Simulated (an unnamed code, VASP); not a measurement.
# Two plane-wave programs on Ti2WN3

```
CELL_PARAMETERS angstrom
5.39098 0.00000 0.00000
-2.69549 4.66873 0.00000
0.00000 0.00000 3.04787
ATOMIC_POSITIONS crystal
Ti 0.66667 0.33333 0.50000
Ti 0.33333 0.66667 0.50000
W 0.00000 0.00000 0.50000
N 0.66667 0.00000 0.00000
N 0.33333 0.33333 0.00000
N 0.00000 0.66667 0.00000
```

Alike in both runs: task single point; functional PBE; k mesh 6 × 6 × 6; occupations gaussian, width 0.1 eV; collinear spin.

```csv
,VASP,unnamed code
version,VASP 6.6.1,unnamed code
potentials or method,"VASP PAW PBE potentials, release 64 (Ti_sv, W_sv, N)","scalar-relativistic, plane waves, PAW"
plane-wave cutoff (eV),600,420
valence electrons in the cell,53,53
```

```csv
,VASP,unnamed code,unnamed code less VASP
gap on the k mesh at the Fermi level (eV),none,none,-
rms of the force components (eV/Å),0.353,0.358,+0.0051
net moment per atom (μB),0.01,0.00,-0.007
```

Atom by atom the forces differ by 0.005 eV/Å (rms over components). A gap of «none» marks a metal or a gap that the smearing closes. With one functional, cell and mesh, what is left measures potentials, basis and numerics. The unnamed code's warnings: seeded moment not kept.

Neither program's run includes spin-orbit coupling.

Run times:

- unnamed code: 71 s of wall time on 1 thread of an Intel Xeon at 2.5 GHz (Skylake/Cascade Lake), started by `dft run input.yaml --threads 1 --pin off --max-ram 2560MiB --backend cpu --events-out ev --progress --plain --runs-dir out`.

Each time is that of a single run on a host shared with other jobs, which can slow it. A run may also have computed things that aren't shown. The unnamed code was a development build. These times show the scale of the cost.
